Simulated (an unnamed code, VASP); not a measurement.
**One calculation of Au, two programs**

File INCAR:

```
PREC = Accurate
ENCUT = 600
EDIFF = 1E-7
ISMEAR = 0
SIGMA = 0.1
LREAL = False
LASPH = True
NELM = 80
ALGO = Normal
ISIF = 3
LWAVE = False
LCHARG = False
GGA = PE
IBRION = 2
NSW = 90
EDIFFG = -0.04
```

The input KPOINTS:

```
Automatic mesh
0
Gamma
  6 6 6
```

POSCAR

```
Au
1.0
    0.0000000000      2.9757128400      2.9757128400
    2.9757128400      0.0000000000      2.9757128400
    2.9757128400      2.9757128400      0.0000000000
Au
3
Direct
    0.0000000000      0.0000000000      0.0000000000
    0.7500000000      0.7500000000      0.7500000000
    0.2500000000      0.2500000000      0.2500000000
```

Input for the unnamed code:

```yaml
crystal:
  lattice:
    - [0.0, 2.97571284, 2.97571284]
    - [2.97571284, 0.0, 2.97571284]
    - [2.97571284, 2.97571284, 0.0]
  atoms:
    - { symbol: Au, position: [0.0, 0.0, 0.0] }
    - { symbol: Au, position: [0.75, 0.75, 0.75] }
    - { symbol: Au, position: [0.25, 0.25, 0.25] }
basis:
  ecutwfc: 420
kpoints:
  mp_grid: { grid: [6, 6, 6] }
hamiltonian:
  xc: pbe
scf:
  occupations: { method: gaussian, width: 0.1 }
  lower_state_search: "off"
output:
  forces: true
  stress: true
  eigenvalues: true
relax:
  adjacent_minimum: "off"
  f_tol: 0.04
  max_steps: 70
  cell: { stress_tol: 0.4 }
```

Alike in both runs: task relaxation of cell and atoms; functional PBE; k mesh 6 × 6 × 6; occupations gaussian, width 0.1 eV; no spin polarisation.

|  | VASP | unnamed code |
| --- | --- | --- |
| version | VASP 6.6.1 | unnamed code |
| potentials or method | VASP PAW PBE potentials, release 64 (Au), cutoff 600 eV | scalar-relativistic, plane waves, PAW |
| valence electrons in the cell | 33 | 57 |

```csv
,VASP,unnamed code,unnamed code less VASP
"gap on the k mesh at the Fermi level, each at its own relaxed structure (eV)",none,none,-
relaxed volume (Å³/atom),21.49,21.53,+0.048
relaxed cell length with the largest relative difference (Å),4.500,4.504,+0.0033
```

A gap of «none» marks a metal or a gap that the smearing closes. VASP's potentials hold 33 valence electrons a cell and the unnamed code's 57, so a difference there can come from the potentials and not from the codes.

Spin-orbit coupling is off throughout. Noted on VASP's run: the volume moved by over 15 %.

How long it took:

|  | unnamed code | VASP |
| --- | --- | --- |
| wall time | 15 s | not given |
| run on | 1 thread | 1 core |
| processor | Intel Xeon at 2.5 GHz (Skylake/Cascade Lake) | Intel Xeon Platinum 8488C (Sapphire Rapids) |
| launch command | `dft run input.yaml --threads 1 --pin off --max-ram 2560MiB --backend cpu --events-out ev --progress --plain --runs-dir out` | `mpirun -np 1 vasp_std > vasp.out` |

Each run was timed once on a shared host, so it is rough. The unnamed code's time covers its whole relaxation, of 5 steps. The unnamed code was a development build.
